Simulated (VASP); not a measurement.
# Tl (Im-3m) in VASP: further runs

The runs below take Tl through single point, with PBE.

Everything below comes from runs of VASP 6.6.1. Logs are shortened: lines on timing, memory, paths and dates and some standing lists are left out, and cuts for length are marked.

## Step 1: The cell of the first run

Symmetry: Im-3m, No. 229, cubic system. Conventional cell: a = 3.924 Å, b = 3.924 Å, c = 3.924 Å, α = 90.00°, β = 90.00°, γ = 90.00°. Tl (site symmetry m-3m) has 14 Tl at 3.40 to 3.92 Å within 4.5 Å.

This isn't the form of Tl at room conditions, which is hcp.

## Step 2: Single point, PBE

File INCAR:

```
PREC = Accurate ; ENCUT = 520
EDIFF = 1E-6 ; ISMEAR = -1
SIGMA = 0.06122561905347299 ; LREAL = False
LASPH = True ; NELM = 80
ALGO = Normal ; ISIF = 2
LWAVE = False ; LCHARG = False
GGA = PE ; NBANDS = 12
```

File KPOINTS:

```
Automatic mesh
0
Gamma
  20 20 20
```

File POSCAR:

```
Tl
1.0
   -1.9618980641      1.9618980641      1.9618980641
    1.9618980641     -1.9618980641      1.9618980641
    1.9618980641      1.9618980641     -1.9618980641
Tl
1
Direct
    0.0000000000      0.0000000000      0.0000000000
```

Potentials or basis: VASP PAW PBE potentials, release 64 (Tl_d).

Started as:

```sh
> cat potpaw_PBE.64/Tl_d/POTCAR > POTCAR
> mpirun -np 1 vasp_std > vasp.out
```

OUTCAR:

```text
PREC = Accurate
   ENCUT = 520
   EDIFF = 1E-6
   ISMEAR = -1
   LREAL = False
   LASPH = True
   NELM = 80
   ISIF = 2
   GGA = PE

 ion  position               nearest neighbor table
   1  0.000  0.000  0.000-

  LATTYP: Found a body centered cubic cell.
 ALAT       =     3.9237961282

  Lattice vectors:

 A1 = (  -1.9618980641,   1.9618980641,   1.9618980641)
 A2 = (   1.9618980641,  -1.9618980641,   1.9618980641)
 A3 = (   1.9618980641,   1.9618980641,  -1.9618980641)

Analysis of symmetry for initial positions (statically):
=====================================================================
 Subroutine PRICEL returns:
 Original cell was already a primitive cell.

 Routine SETGRP: Setting up the symmetry group for a
 body centered cubic supercell.

 Subroutine GETGRP returns: Found 48 space group operations
 (whereof 48 operations were pure point group operations)
 out of a pool of 48 trial point group operations.

The static configuration has the point symmetry O_h .

Analysis of symmetry for dynamics (positions and initial velocities):
=====================================================================
 Subroutine PRICEL returns:
 Original cell was already a primitive cell.

 Routine SETGRP: Setting up the symmetry group for a
 body centered cubic supercell.

 Subroutine GETGRP returns: Found 48 space group operations
 (whereof 48 operations were pure point group operations)
 out of a pool of 48 trial point group operations.

The dynamic configuration has the point symmetry O_h .

 Subroutine INISYM returns: Found 48 space group operations
 (whereof 48 operations are pure point group operations),
 and found     1 'primitive' translations

----------------------------------------------------------------------------------------

                                     Primitive cell

  volume of cell :      30.2057

  direct lattice vectors                    reciprocal lattice vectors
    -1.961898064  1.961898064  1.961898064     0.000000000  0.254855239  0.254855239
     1.961898064 -1.961898064  1.961898064     0.254855239  0.000000000  0.254855239
     1.961898064  1.961898064 -1.961898064     0.254855239  0.254855239  0.000000000

  length of vectors
     3.398107126  3.398107126  3.398107126     0.360419735  0.360419735  0.360419735

  position of ions in fractional coordinates (direct lattice)
     0.000000000  0.000000000  0.000000000

  ion indices of the primitive-cell ions
   primitive index   ion index
                 1           1

----------------------------------------------------------------------------------------

 KPOINTS: Automatic mesh

Automatic generation of k-mesh.
 Grid dimensions read from file:
 generate k-points for:   20   20   20

 Generating k-lattice:

  Cartesian coordinates                     Fractional coordinates (reciprocal lattice)
     0.000000000  0.012742762  0.012742762     0.050000000  0.000000000  0.000000000
     0.012742762  0.000000000  0.012742762     0.000000000  0.050000000  0.000000000
     0.012742762  0.012742762  0.000000000     0.000000000  0.000000000  0.050000000

  Length of vectors
     0.018020987  0.018020987  0.018020987

  Shift w.r.t. Gamma in fractional coordinates (k-lattice)
     0.000000000  0.000000000  0.000000000

 Subroutine IBZKPT returns following result:
 ===========================================

 Found    256 irreducible k-points:

 Following reciprocal coordinates:
            Coordinates               Weight
  0.000000  0.000000  0.000000      1.000000
  0.050000  0.000000  0.000000     12.000000
  0.100000  0.000000  0.000000     12.000000
  0.150000  0.000000  0.000000     12.000000
  0.200000  0.000000  0.000000     12.000000
  0.250000  0.000000  0.000000     12.000000
[... 16 lines left out ...]
  0.200000  0.100000 -0.000000     48.000000
  0.250000  0.100000  0.000000     48.000000
 [... further k-points ...]
   k-points           NKPTS =    256   k-points in BZ     NKDIM =    256   number of bands    NBANDS=     12
   number of dos      NEDOS =    301   number of ions     NIONS =      1
   total plane-waves  NPLWV =  21952
   dimension x,y,z NGX =    28 NGY =   28 NGZ =   28
   dimension x,y,z NGXF=    56 NGYF=   56 NGZF=   56
   ions per type =               1
   NGX,Y,Z   is equivalent  to a cutoff of  13.70, 13.70, 13.70 a.u.
   NGXF,Y,Z  is equivalent  to a cutoff of  27.40, 27.40, 27.40 a.u.
 SYSTEM =  unknown system
   PREC   = accura    normal or accurate (medium, high low for compatibility)
   ISTART =      0    job   : 0-new  1-cont  2-samecut
   ICHARG =      2    charge: 1-file 2-atom 10-const
   ISPIN  =      1    spin polarized calculation?
   LNONCOLLINEAR =      F non collinear calculations
   LSORBIT =      F    spin-orbit coupling
   LASPH  =      T    aspherical Exc in radial PAW
   ENCUT  =  520.0 eV  38.22 Ry    6.18 a.u.   6.32  6.32  6.32*2*pi/ulx,y,z
   NELM   =     80;   NELMIN=  2; NELMDL= -5     # of ELM steps
   EDIFF  = 0.1E-05   stopping-criterion for ELM
   LREAL  =      F    real-space projection
[... 7 lines left out ...]
   TEBEG  =    0.0;   TEEND  =   0.0 temperature during run
   PSTRESS=    0.0 pullay stress
   NELECT =      13.0000    total number of electrons
   NUPDOWN=      -1.0000    fix difference up-down
   EMIN   =  10.00;   EMAX   =-10.00  energy-range for DOS
   EFERMI =   0.00;   METHOD = LEGACY
   ISMEAR =    -1;   SIGMA  =   0.06  broadening in eV -4-tet -1-fermi 0-gaus
   EFERMI_NEDOS =   21; number of points for ismear=-14 and -15
   IALGO  =     38    algorithm
   IMIX   =      4    mixing-type and parameters
     AMIX     =   0.40;   BMIX     =  1.00
     AMIX_MAG =   1.60;   BMIX_MAG =  1.00
  volume/ion in A,a.u.               =      30.21       203.84
  Fermi-wavevector in a.u.,A,eV,Ry     =   1.236022  2.335743 20.786304  1.527750
  Thomas-Fermi vector in A             =   2.370648
   LORBIT       =      0    0 simple, 1 ext, 2 COOP (PROOUT), +10 PAW based schemes
   GGA     = PE    functional components
   LHFCALC =     F    Hartree Fock is set to
   AEXX    =    0.0000 exact exchange contribution
   IVDW    =     0    specifies the selected vdW correction
   LEPSILON=     F    determine dielectric tensor
   LRPA    =     F    only Hartree local field effects (RPA)
 non-spin polarized calculation
  energy-cutoff  :      520.00
  volume of cell :       30.21
 maximum number of plane-waves:       856
 NGX is ok and might be reduce to    28

 number of electron      13.0000004 magnetization

 Free energy of the ion-electron system (eV)
  ---------------------------------------------------
  ext. energy  EPLUGINS =         0.00000000
  ---------------------------------------------------
  free energy    TOTEN  =        -2.21992217 eV

  energy without entropy =       -2.21336776  energy(sigma->0) =       -2.21664497

 E-fermi :   6.0245     XC(G=0):  -9.9215

 val. band max:        6.0120660354   @ k =  -0.4000   0.5000   0.2500
 cond. band min:       6.0246113899   @ k =   0.2500   0.1500   0.1000
 fundamental gap:      0.0125453545
 Fermi energy:         6.0244948666

 k-point     1 :       0.0000    0.0000    0.0000
  band No.  band energies     occupation
      1      -5.5876      2.00000
      2      -5.5876      2.00000
      3      -5.5876      2.00000
      4      -5.2096      2.00000
      5      -5.2096      2.00000
      6      -3.6644      2.00000
      7      16.2818      0.00000
      8      16.2818      0.00000
      9      16.2818      0.00000
     10      18.2279      0.00000
     11      18.2279      0.00000
     12      18.2279      0.00000

 k-point     2 :       0.0500    0.0000    0.0000
  band No.  band energies     occupation
      1      -5.5915      2.00000
      2      -5.5843      2.00000
      3      -5.5734      2.00000
      4      -5.2139      2.00000
      5      -5.2097      2.00000
      6      -3.6106      2.00000
      7      15.6522      0.00000
      8      16.0745      0.00000
      9      16.1729      0.00000
     10      17.9437      0.00000
     11      18.1660      0.00000
     12      18.1876      0.00000

 k-point     3 :       0.1000    0.0000    0.0000
  band No.  band energies     occupation
      1      -5.6029      2.00000
      2      -5.5768      2.00000
      3      -5.5320      2.00000
      4      -5.2260      2.00000
      5      -5.2100      2.00000
      6      -3.4478      2.00000
      7      14.2439      0.00000
      8      15.5459      0.00000
      9      15.8472      0.00000
     10      17.4822      0.00000
     11      18.0069      0.00000
     12      18.1958      0.00000
[... 286 lines left out ...]
 k-point    23 :       0.2000    0.1000   -0.0000
  band No.  band energies     occupation
      1      -5.6550      2.00000
      2      -5.5786      2.00000
      3      -5.2911      2.00000
      4      -5.2709      2.00000
      5      -5.2104      2.00000
      6      -2.1111      2.00000
      7       9.2910      0.00000
      8      12.1708      0.00000
      9      13.8477      0.00000
     10      17.1598      0.00000
     11      18.4606      0.00000
     12      18.8422      0.00000

 k-point    24 :       0.2500    0.1000    0.0000
  band No.  band energies     occupation
      1      -5.6777      2.00000
      2      -5.5958      2.00000
      3      -5.2714      2.00000
      4      -5.2285      2.00000
      5      -5.1873      2.00000
      6      -1.5029      2.00000
      7       7.8397      0.00000
      8      11.5655      0.00000
      9      13.3982      0.00000
     10      16.9169      0.00000
     11      18.6004      0.00000
     12      19.0688      0.00000

 [... further k-points ...]
[... 5 lines left out ...]
  --------------------------------------------------------------------------------------
  -------------------------------------------------------------------------------------
  Total        0.2059029      0.2059029      0.2059029     -0.0000000     -0.0000000      0.0000000
  in kB       10.9215379     10.9215379     10.9215379     -0.0000000     -0.0000000      0.0000000
  external PRESSURE =      10.9215379 kB  Pullay stress =       0.0000000 kB

 VOLUME and BASIS-vectors are now :
 -----------------------------------------------------------------------------
  energy-cutoff  :      520.00
  volume of cell :       30.21
      direct lattice vectors                 reciprocal lattice vectors
    -1.961898064  1.961898064  1.961898064     0.000000000  0.254855239  0.254855239
     1.961898064 -1.961898064  1.961898064     0.254855239  0.000000000  0.254855239
     1.961898064  1.961898064 -1.961898064     0.254855239  0.254855239  0.000000000

 POSITION                                       TOTAL-FORCE (eV/Angst)
 -----------------------------------------------------------------------------------
      0.00000      0.00000      0.00000         0.000000     -0.000000     -0.000000
 -----------------------------------------------------------------------------------
    total drift:                               -0.000000     -0.000000     -0.000000

  FREE ENERGIE OF THE ION-ELECTRON SYSTEM (eV)
  ---------------------------------------------------
  free  energy   TOTEN  =        -2.2199221730 eV

  energy  without entropy=       -2.2133677609  energy(sigma->0) =       -2.21664497
```

Run time: 55 s. Hardware: 1 thread of Intel Xeon Platinum 8259CL at 2.50GHz (Skylake/Cascade Lake), shared host; peak memory 0.22 GiB.

What came out:

| Item | Value |
| --- | --- |
| Free energy | -2.2199 eV |
| Pressure | 1.1 GPa |
| Band gap on the k mesh | zero (an odd number of electrons rules out a gap without spin polarisation) |

Caveat: spin-orbit coupling is left out, which moves the levels of the heavy elements.

## Step 3: Single point, PBE

This run uses another cell than the first one, of 30.84 Å³/atom.

File INCAR:

```
ALGO = Normal
EDIFF = 1E-7
ENCUT = 520
GGA = PE
ISIF = 2
ISMEAR = -1
LASPH = True
LCHARG = False
LREAL = False
LWAVE = False
NBANDS = 12
NELM = 100
PREC = Accurate
SIGMA = 0.06122561905347299
```

File KPOINTS:

```
k-points
0
Gamma
  20 20 20
```

File POSCAR:

```
Tl
1.0
   -1.9754288232      1.9754288232      1.9754288232
    1.9754288232     -1.9754288232      1.9754288232
    1.9754288232      1.9754288232     -1.9754288232
Tl
1
Direct
    0.0000000000      0.0000000000      0.0000000000
```

Potentials or basis: VASP PAW PBE potentials, release 64 (Tl_d).

Started as:

```sh
> cat potpaw_PBE.64/Tl_d/POTCAR > POTCAR
> mpirun -np 1 vasp_std > vasp.out
```

It took 55 s on 1 thread of Intel Xeon Platinum 8259CL at 2.50GHz (Skylake/Cascade Lake), shared host; peak memory 0.22 GiB.

The run converged. Its results:

| Item | Value |
| --- | --- |
| Free energy | -2.2233 eV |
| Pressure | 0.5 GPa |
| Band gap on the k mesh | zero (an odd number of electrons rules out a gap without spin polarisation) |

Levels at points of the mesh, in eV from the Fermi level:
| k point | band 4 | band 5 | band 6 | band 7 | band 8 | band 9 |
| --- | --- | --- | --- | --- | --- | --- |
| (0.00, 0.00, 0.00) | -11.23 | -11.23 | -9.56 | 10.04 | 10.04 | 10.04 |
| (0.50, 0.00, 0.00) | -11.23 | -10.99 | -5.07 | -2.45 | 5.51 | 6.90 |
| (0.50, 0.50, 0.50) | -11.05 | -11.05 | -2.01 | 1.44 | 1.44 | 1.44 |

Caveat: spin-orbit coupling is left out, which moves the levels of the heavy elements.

## Step 4: Single point, PBE

This run uses another cell than the first one, of 30.84 Å³/atom.

File INCAR:

```
SYSTEM = Tl
PREC     = Accurate       ! precision mode
ENCUT    = 520            ! plane-wave cutoff, eV
EDIFF    = 1E-6           ! SCF threshold, eV
ISMEAR   = -1             ! smearing method
SIGMA    = 0.06122561905347299 ! smearing width, eV
LREAL    = .False.        ! projectors in reciprocal space
LASPH    = .True.         ! aspherical terms in the spheres
NELM     = 60             ! most SCF steps
ALGO     = Normal         ! electronic algorithm
ISIF     = 2              ! what is computed and relaxed
LWAVE    = .False.        ! write WAVECAR
LCHARG   = .True.         ! write CHGCAR
GGA      = PE             ! functional
LELF     = .True.         ! ELF
LVHAR    = .True.       
NBANDS   = 12             ! bands
```

File KPOINTS:

```
Automatic mesh
0
Gamma
  20 20 20
  0 0 0
```

POSCAR is that of step 3.

Started as:

```sh
> cat potpaw_PBE.64/Tl_d/POTCAR > POTCAR
> mpirun -np 1 vasp_std > vasp.out
```

Wall time 58 s (1 thread of Intel Xeon Platinum 8259CL at 2.50GHz (Skylake/Cascade Lake), shared host); peak memory 0.23 GiB.

Results (log left out):

| Property | Result |
| --- | --- |
| Free energy | -2.2233 eV |
| Pressure | 0.5 GPa |
| Band gap on the k mesh | zero (an odd number of electrons rules out a gap without spin polarisation) |

Levels at points of the mesh, in eV from the Fermi level:
| k point | band 3 | band 4 | band 5 | band 6 | band 7 | band 8 | band 9 | band 10 |
| --- | --- | --- | --- | --- | --- | --- | --- | --- |
| (0.00, 0.00, 0.00) | -11.59 | -11.23 | -11.23 | -9.56 | 10.04 | 10.04 | 10.04 | 12.15 |
| (0.50, 0.00, 0.00) | -11.25 | -11.23 | -10.99 | -5.07 | -2.45 | 5.51 | 6.90 | 9.53 |
| (0.50, 0.50, 0.50) | -11.05 | -11.05 | -11.05 | -2.01 | 1.44 | 1.44 | 1.44 | 6.27 |

Caveat: spin-orbit coupling is left out, which moves the levels of the heavy elements.

The gap in the log of VASP goes by the Fermi energy; the results here count the filled bands.